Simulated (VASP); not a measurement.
# NaH (Fm-3m) in VASP: G0W0 quasiparticle levels with HSE06

Aim: the G0W0 quasiparticle levels of NaH with HSE06.

All numbers are computed with VASP 6.6.1; they aren't measurements. Logs are shortened: lines on timing, memory, paths and dates and some standing lists are left out, and cuts for length are marked.

## (1) The cell of the first run

It takes space group Fm-3m (No. 225, cubic). The conventional cell has a = 4.795 Å, b = 4.795 Å, c = 4.795 Å, α = 90.00°, β = 90.00°, γ = 90.00°. Within 3.2 Å of Na (site symmetry m-3m) lie 6 H at 2.40 Å. Within 3.2 Å of H (site symmetry m-3m) lie 6 Na at 2.40 Å.

## (2) G0W0 quasiparticle levels, HSE06

Contents of POSCAR:

```
NaH
1.0
    0.0000000000      2.3975116427      2.3975116427
    2.3975116427      0.0000000000      2.3975116427
    2.3975116427      2.3975116427      0.0000000000
Na H
1 1
Direct
    0.0000000000      0.0000000000      0.0000000000
    0.5000000000      0.5000000000      0.5000000000
```

Contents of INCAR.step1:

```
SYSTEM = NaH
  PREC = Accurate
  ENCUT = 500
  EDIFF = 1E-5
  ISMEAR = 0
  SIGMA = 0.02
  LREAL = .FALSE.
  LASPH = .TRUE.
  NELM = 60
  ALGO = Normal
  ISIF = 2
  LWAVE = .TRUE.
  LCHARG = .FALSE.
  GGA = PE
```

Contents of INCAR.step2:

```
SYSTEM = NaH
  PREC = Accurate
  ENCUT = 500
  EDIFF = 1E-8
  ISMEAR = 0
  SIGMA = 0.01
  LREAL = .FALSE.
  LASPH = .TRUE.
  NELM = 60
  ALGO = Normal
  LWAVE = .TRUE.
  LCHARG = .FALSE.
  GGA = PE
  LHFCALC = .TRUE.
  HFSCREEN = 0.2
  PRECFOCK = Normal
  ISTART = 1
```

Contents of INCAR.step3:

```
SYSTEM = NaH
  PREC = Accurate
  ENCUT = 500
  EDIFF = 1E-8
  ISMEAR = 0
  SIGMA = 0.01
  LREAL = .FALSE.
  LASPH = .TRUE.
  NELM = 1
  ALGO = Exact
  LWAVE = .TRUE.
  LCHARG = .FALSE.
  GGA = PE
  LHFCALC = .TRUE.
  HFSCREEN = 0.2
  PRECFOCK = Normal
  ISTART = 1
  NBANDS = 125
  LOPTICS = .TRUE.
```

Contents of INCAR.step4:

```
SYSTEM = NaH
  PREC = Accurate
  ENCUT = 500
  EDIFF = 1E-8
  ISMEAR = 0
  SIGMA = 0.01
  LREAL = .FALSE.
  LASPH = .TRUE.
  ALGO = EVGW0
  LWAVE = .FALSE.
  LCHARG = .FALSE.
  GGA = PE
  LHFCALC = .TRUE.
  HFSCREEN = 0.2
  PRECFOCK = Fast
  ISTART = 1
  NELMGW = 1
  NBANDS = 125
  ENCUTGW = 150.0
  NOMEGA = 96
  NBANDSGW = 13
  OMEGAMAX = 30
```

Contents of KPOINTS:

```
Automatic mesh
0
G
  4 4 4
  0 0 0
```

Potentials or basis: VASP PAW PBE potentials, release 64 (Na_sv_GW, H_GW).

On the command line:

```sh
> cat potpaw_PBE.64/Na_sv_GW/POTCAR potpaw_PBE.64/H_GW/POTCAR > POTCAR
> cp INCAR.step1 INCAR
> mpirun -np 1 vasp_std > vasp.out
> cp INCAR.step2 INCAR
> mpirun -np 1 vasp_std > vasp.out
> cp INCAR.step3 INCAR
> mpirun -np 1 vasp_std > vasp.out
> cp INCAR.step4 INCAR
> mpirun -np 1 vasp_std > vasp.out
```

OUTCAR:

```text
SYSTEM = NaH
   PREC = Accurate
   ENCUT = 500
   EDIFF = 1E-8
   ISMEAR = 0
   LREAL = .FALSE.
   LASPH = .TRUE.
   GGA = PE
   LHFCALC = .TRUE.
   HFSCREEN = 0.2
   PRECFOCK = Fast
   ISTART = 1
   NELMGW = 1
   ENCUTGW = 150.0

 ion  position               nearest neighbor table
   1  0.000  0.000  0.000-
   2  0.500  0.500  0.500-

  LATTYP: Found a face centered cubic cell.
 ALAT       =     4.7950232854

  Lattice vectors:

 A1 = (   0.0000000000,   2.3975116427,   2.3975116427)
 A2 = (   2.3975116427,   0.0000000000,   2.3975116427)
 A3 = (   2.3975116427,   2.3975116427,   0.0000000000)

Analysis of symmetry for initial positions (statically):
=====================================================================
 Subroutine PRICEL returns:
 Original cell was already a primitive cell.

 Routine SETGRP: Setting up the symmetry group for a
 face centered cubic supercell.

 Subroutine GETGRP returns: Found 48 space group operations
 (whereof 48 operations were pure point group operations)
 out of a pool of 48 trial point group operations.

The static configuration has the point symmetry O_h .

Analysis of symmetry for dynamics (positions and initial velocities):
=====================================================================
 Subroutine PRICEL returns:
 Original cell was already a primitive cell.

 Routine SETGRP: Setting up the symmetry group for a
 face centered cubic supercell.

 Subroutine GETGRP returns: Found 48 space group operations
 (whereof 48 operations were pure point group operations)
 out of a pool of 48 trial point group operations.

The dynamic configuration has the point symmetry O_h .

 Subroutine INISYM returns: Found 48 space group operations
 (whereof 48 operations are pure point group operations),
 and found     1 'primitive' translations

----------------------------------------------------------------------------------------
[... 76 lines left out ...]
   EDIFF  = 0.1E-07   stopping-criterion for ELM
   LREAL  =      F    real-space projection
   EDIFFG = 0.1E-06   stopping-criterion for IOM
   NSW    =      0    number of steps for IOM
   IBRION =     -1    ionic relax: 0-MD 1-quasi-New 2-CG
   NFREE  =      0    steps in history (QN), initial steepest desc. (CG)
   ISIF   =      0    stress and relaxation
   ISYM   =      3    0-nonsym 1-usesym 2-fastsym
   POTIM  = 0.5000    time-step for ionic-motion
   TEBEG  =    0.0;   TEEND  =   0.0 temperature during run
   PSTRESS=    0.0 pullay stress
   NELECT =      10.0000    total number of electrons
   NUPDOWN=      -1.0000    fix difference up-down
   EMIN   =  10.00;   EMAX   =-10.00  energy-range for DOS
   EFERMI =   0.00;   METHOD = LEGACY
   ISMEAR =     0;   SIGMA  =   0.01  broadening in eV -4-tet -1-fermi 0-gaus
   EFERMI_NEDOS =   21; number of points for ismear=-14 and -15
   IALGO  =     38    algorithm
   IMIX   =      1    mixing-type and parameters
     AMIX     =   0.40;   BMIX     =  1.00
     AMIX_MAG =   1.60;   BMIX_MAG =  1.00
  volume/ion in A,a.u.               =      13.78        93.00
  Fermi-wavevector in a.u.,A,eV,Ry     =   1.167627  2.206495 18.549539  1.363353
  Thomas-Fermi vector in A             =   2.304125
   LORBIT       =      0    0 simple, 1 ext, 2 COOP (PROOUT), +10 PAW based schemes
   GGA     = PE    functional components
   LHFCALC =     T    Hartree Fock is set to
   PRECFOCK=fast      Normal, Fast or Accurate (Low or Medium for compatibility)
   ENCUT4O =  -1.0   cutoff for four orbital integrals eV
   NKREDX  =     1    reduce k-point grid by
   NKREDY  =     1    reduce k-point grid by
   NKREDZ  =     1    reduce k-point grid by
   AEXX    =    1.0000 exact exchange contribution
   HFSCREEN=    0.0000 screening length (either q_TF or 0.3 A-1)
   HFSCREENC=   0.2000 screening length for correlation (either q_TF or 0.3 A-1)
   ENCUTFOCK=  -1.0 apply spherical cutoff to Coloumb kernel
   IVDW    =     0    specifies the selected vdW correction
   LEPSILON=     F    determine dielectric tensor
   LRPA    =     F    only Hartree local field effects (RPA)
   LRPAFORCE           =     F    calculate RPA forces
   ENCUTGW             = 150.0    cutoff for response function in eV
   ENCUTGWSOFT         = 120.0    soft cutoff for Coulomb kernel in GW response function in eV
   ENCUTLF             =  -1.0    cutoff for local field effects
   NELMGW              =     1    number of iterations in solving QP/BSE equation
   NELMHF              =     1    number of iterations in the inner HF iteration
   NKREDLFX            =     1    NKREDLFY  =   1   NKREDLFZ  =   1
 non-spin polarized calculation
 Gauss-broadening in eV      SIGMA  =   0.01
  energy-cutoff  :      500.00
  volume of cell :       27.56
 maximum number of plane-waves:       725
 NGX is ok and might be reduce to    28
 maximum number of plane-waves:       125
 NGX is ok and might be reduce to    14

 QP shifts <psi_nk| G(iteration)W_0 |psi_nk>: iteration 1
 for sc-GW calculations column KS-energies equals QP-energies in previous step
 and V_xc(KS)=  KS-energies - (<T + V_ion + V_H > + <T+V_H+V_ion>^1  + <V_x>^1)

 k-point   1 :       0.0000    0.0000    0.0000
  band No.  KS-energies  QP-energies   sigma(KS)   V_xc(KS)     V^pw_x(r,r')   Z            occupation Imag(sigma)

      1     -56.0504     -61.3444     -41.3393     -34.3111     -49.2737       0.7532       2.0000       0.2643
      2     -26.2046     -29.3516     -35.6683     -31.6597     -41.5214       0.7851       2.0000       0.0919
      3     -26.2046     -29.3516     -35.6683     -31.6597     -41.5214       0.7851       2.0000       0.0919
      4     -26.2046     -29.3516     -35.6683     -31.6597     -41.5214       0.7851       2.0000       0.0919
      5      -5.8755      -6.9765     -11.5421     -10.0149     -13.9491       0.7210       2.0000       0.1855
      6      10.3896      10.8623      -9.1273      -9.7769      -4.8123       0.7277       0.0000      -0.2589
      7      15.2747      15.5650      -5.4621      -5.8122      -1.2180       0.8292       0.0000      -0.6628
      8      15.2747      15.5650      -5.4621      -5.8122      -1.2180       0.8292       0.0000      -0.6628
      9      15.2747      15.5650      -5.4621      -5.8122      -1.2180       0.8292       0.0000      -0.6628
     10      16.4059      17.1323      -6.9853      -7.8806      -2.8148       0.8114       0.0000      -0.7293
     11      16.4059      17.1323      -6.9853      -7.8806      -2.8148       0.8114       0.0000      -0.7293
     12      16.4059      17.1323      -6.9853      -7.8806      -2.8148       0.8114       0.0000      -0.7293
     13      16.9596      16.9875      -4.8905      -4.9262      -0.5698       0.7842       0.0000      -1.0307
[... 106 lines left out ...]
      1     -56.0406     -61.3949     -41.3552     -34.3300     -49.2921       0.7622       2.0000       0.2652
      2     -26.2617     -29.3779     -35.5232     -31.5220     -41.3681       0.7788       2.0000       0.0944
      3     -26.2617     -29.3779     -35.5232     -31.5220     -41.3681       0.7788       2.0000       0.0944
      4     -26.2390     -29.3696     -35.5848     -31.5761     -41.4313       0.7810       2.0000       0.0940
      5      -1.8687      -3.1249     -12.9752     -11.3671     -14.3831       0.7812       2.0000       0.0672
      6       5.3451       5.9235      -6.1856      -6.8973      -3.0260       0.8127       0.0000      -0.0917
      7       5.3451       5.9235      -6.1856      -6.8973      -3.0260       0.8127       0.0000      -0.0917
      8       8.0147       8.6875      -6.5527      -7.3966      -3.0005       0.7972       0.0000      -0.1206
      9      16.4406      16.9522      -7.8166      -8.4621      -3.2605       0.7926       0.0000      -0.7791
     10      17.5578      17.9116      -5.7645      -6.1946      -1.4642       0.8226       0.0000      -0.8203
     11      17.5578      17.9116      -5.7645      -6.1946      -1.4642       0.8226       0.0000      -0.8203
     12      19.4420      20.1587      -6.8263      -7.7192      -2.4169       0.8026       0.0000      -0.8595
     13      25.1076      25.8076      -7.0920      -7.9871      -2.3745       0.7820       0.0000      -1.2063
```

OUTCAR.step2:

```text
SYSTEM = NaH
   PREC = Accurate
   ENCUT = 500
   EDIFF = 1E-8
   ISMEAR = 0
   LREAL = .FALSE.
   LASPH = .TRUE.
[... 302 lines left out ...]
      0.00000      0.00000      0.00000         0.000000      0.000000      0.000000
      2.39751      2.39751      2.39751        -0.000000      0.000000      0.000000
 -----------------------------------------------------------------------------------
    total drift:                                0.000000      0.000000      0.000000

  FREE ENERGIE OF THE ION-ELECTRON SYSTEM (eV)
  ---------------------------------------------------
  free  energy   TOTEN  =        -7.8128409696 eV

  energy  without entropy=       -7.8128409696  energy(sigma->0) =       -7.81284097
```

Wall time 26 min (1 thread of Intel Xeon 8259CL, shared host); peak memory 0.43 GiB.

Results:

- Quasiparticle gap: 6.78 eV
- Least direct quasiparticle gap: 7.74 eV
- Band gap of the starting levels on the mesh: 4.90 eV
- Least direct gap of the starting levels on the mesh: 5.87 eV

Caveat: the k points lie up to 0.57 Å⁻¹ apart; bands, screening cutoff and mesh are small and nothing is extrapolated, so the quasiparticle values aren't converged.
